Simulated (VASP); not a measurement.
# Ca32O31 (a cell with a defect): single point with PBEsol

The system is Ca32O31 (a cell with a defect).

```
CELL_PARAMETERS angstrom
9.53520 0.00000 0.00000
0.00000 9.53520 0.00000
0.00000 0.00000 9.53520
ATOMIC_POSITIONS crystal
O 0.25021 0.99965 0.99982
O 0.25015 0.99949 0.49979
O 0.24999 0.49986 0.99982
O 0.75005 0.99991 0.99983
O 0.75013 0.99994 0.49959
O 0.75015 0.50011 0.99982
O 0.74981 0.49993 0.49964
O 0.99995 0.24994 0.00022
O 0.99920 0.24881 0.49986
O 0.00007 0.74996 0.99985
O 0.99918 0.75046 0.49974
O 0.49991 0.24981 0.99977
O 0.50075 0.24909 0.50000
O 0.50011 0.74994 0.99987
O 0.50103 0.75100 0.49998
O 0.00016 0.99982 0.25011
O 0.00013 0.99990 0.74980
O 0.99880 0.49974 0.24901
O 0.99906 0.49972 0.75058
O 0.50022 0.99990 0.24997
O 0.50002 0.99979 0.74961
O 0.50092 0.49980 0.24885
O 0.50082 0.50003 0.75080
O 0.25001 0.24884 0.24909
O 0.24988 0.24912 0.75100
O 0.25014 0.75051 0.24887
O 0.25011 0.75082 0.75079
O 0.74976 0.25005 0.24973
O 0.74978 0.25006 0.74974
O 0.74993 0.74969 0.24997
O 0.75007 0.75004 0.74966
Ca 0.99966 0.99976 0.99978
Ca 0.99885 0.99967 0.49999
Ca 0.99884 0.49965 0.99960
Ca 0.99465 0.49979 0.49980
Ca 0.49999 0.99988 0.99996
Ca 0.50101 0.99974 0.50008
Ca 0.50084 0.49961 0.00021
Ca 0.50521 0.49982 0.50017
Ca 0.24969 0.24880 0.99983
Ca 0.24969 0.24445 0.50002
Ca 0.24973 0.75090 0.99980
Ca 0.25032 0.75513 0.50023
Ca 0.74985 0.24948 0.00011
Ca 0.74992 0.24860 0.49988
Ca 0.74999 0.75005 0.00006
Ca 0.74977 0.75103 0.49999
Ca 0.24989 0.99993 0.24895
Ca 0.24997 0.99992 0.75105
Ca 0.24942 0.49979 0.24452
Ca 0.25023 0.49980 0.75524
Ca 0.74985 0.99970 0.24956
Ca 0.74989 0.99961 0.75052
Ca 0.74996 0.49996 0.24896
Ca 0.74964 0.49988 0.75103
Ca 0.99993 0.25002 0.25008
Ca 0.99992 0.25008 0.74950
Ca 0.00028 0.74953 0.25028
Ca 0.00035 0.74946 0.74964
Ca 0.49953 0.25013 0.25037
Ca 0.49984 0.24992 0.74970
Ca 0.49956 0.74951 0.25007
Ca 0.49968 0.74965 0.75006
```

- Program: VASP 6.6.1
- Task: single point
- Functional: PBEsol
- Potentials or basis: VASP PAW PBE potentials, release 64 (O, Ca_sv)
- Cutoff: 520 eV
- k mesh: 1 × 1 × 1, shifted
- Occupations: fermi-dirac, width 0.05 eV
- Spin: no spin polarisation
- Dipole correction: no
- Further INCAR settings: LREAL = Auto; ALGO = Normal; EDIFF = 1e-06; NBANDS = 290; ISYM = -1

```json
{"Pressure": "1.3 GPa", "Largest force": "0.033 eV/Å", "Band gap on the k mesh": "0.98 eV"}
```

Forces in eV/Å, atoms in the order of the input:
```
O   -0.018  0.015  0.001
O   -0.009  0.023  0.013
O   -0.008 -0.005  0.003
O   -0.001 -0.002  0.000
O   -0.006 -0.003  0.023
O   -0.013 -0.016 -0.004
O    0.006 -0.008  0.021
O   -0.007 -0.015 -0.024
O   -0.013 -0.001  0.002
O   -0.007 -0.003 -0.001
O    0.003  0.011  0.015
O    0.000 -0.004  0.006
O    0.002 -0.010  0.003
O   -0.007 -0.001  0.002
O   -0.008 -0.014  0.008
O   -0.013 -0.002 -0.021
O   -0.012 -0.003  0.014
O    0.017 -0.002 -0.010
O   -0.002  0.006  0.011
O   -0.013 -0.003 -0.011
O    0.001  0.005  0.028
O   -0.016  0.001  0.008
O    0.001 -0.007  0.008
O   -0.018  0.004 -0.007
O    0.000 -0.014 -0.007
O   -0.013  0.010  0.005
O   -0.003 -0.001  0.006
O    0.010 -0.020  0.005
O    0.009 -0.019  0.015
O    0.004  0.018 -0.011
O   -0.003 -0.004  0.023
Ca   0.006  0.003  0.015
Ca  -0.001  0.000 -0.011
Ca  -0.013  0.014  0.019
Ca   0.001 -0.006 -0.003
Ca   0.014 -0.002  0.008
Ca   0.012  0.005 -0.018
Ca   0.020  0.015 -0.014
Ca  -0.008  0.014 -0.015
Ca   0.017 -0.010  0.013
Ca   0.004  0.012 -0.018
Ca   0.019  0.003  0.011
Ca  -0.004 -0.017 -0.013
Ca  -0.002  0.015 -0.007
Ca  -0.001  0.008 -0.008
Ca   0.000 -0.003 -0.004
Ca   0.009 -0.006 -0.011
Ca   0.009 -0.011 -0.007
Ca   0.002 -0.006 -0.005
Ca   0.021 -0.010  0.020
Ca  -0.004  0.008 -0.017
Ca   0.004  0.005  0.008
Ca   0.006  0.013 -0.030
Ca  -0.005 -0.004 -0.010
Ca   0.016  0.005 -0.005
Ca   0.009 -0.003  0.010
Ca   0.014  0.010  0.005
Ca   0.001  0.001  0.002
Ca  -0.009 -0.004 -0.016
Ca   0.005  0.005 -0.002
Ca  -0.015  0.014 -0.008
Ca   0.003 -0.004  0.008
Ca   0.009 -0.001 -0.018
```

Levels at points of the mesh, in eV from the valence-band top:
```tsv
k point	band 251	band 252	band 253	band 254	band 255	band 256
(0.25, 0.25, 0.25)	-3.29	-3.29	0.00	0.98	1.01	1.01
```

Wall time 16 min on 1 thread of Intel(R) Xeon(R) Platinum 8375C CPU @ 2.90GHz (Ice Lake) (shared host), peak memory 0.82 GiB.

Caveat: the PAW data sets were made with another functional, which shifts forces and pressure a little.
